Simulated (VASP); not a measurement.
KBr, 2 atoms in the cell. Symmetry: Immm, No. 71, orthorhombic system. Conventional cell: a = 4.533 Å, b = 4.807 Å, c = 6.604 Å, α = 90.00°, β = 90.00°, γ = 90.00°. K (site symmetry mmm) has 6 Br at 3.30 Å within 4.3 Å. Br (site symmetry mmm) has 6 K at 3.30 Å within 4.3 Å.  This cell differs from its parent crystal: shear xy strain +5.8%.

```yaml
Program: VASP 6.6.1
Task: single point
Functional: PBE
Potentials_or_basis: VASP PAW PBE potentials, release 64 (K_sv, Br)
Cutoff: 520 eV
k_mesh: 6 × 6 × 6
Occupations: fermi-dirac, width 0.02 eV
Spin: no spin polarisation
Dipole_correction: no
Further_INCAR_settings: ALGO = Normal; EDIFF = 1e-07; NBANDS = 15
```

Potentials or basis: VASP PAW PBE potentials, release 64 (K_sv, Br).

Launch:

```bash
$ cat potpaw_PBE.64/K_sv/POTCAR potpaw_PBE.64/Br/POTCAR > POTCAR
$ mpirun -np 1 vasp_std > vasp.out
```

Hardware: 1 thread of Intel(R) Xeon(R) Platinum 8559C (Emerald Rapids) (shared host).

Estimate the wall time of this run.

Wall time 34 s on 1 thread of Intel(R) Xeon(R) Platinum 8559C (Emerald Rapids) (shared host), peak memory 0.23 GiB. Counts: scf iterations 15, k points 46.
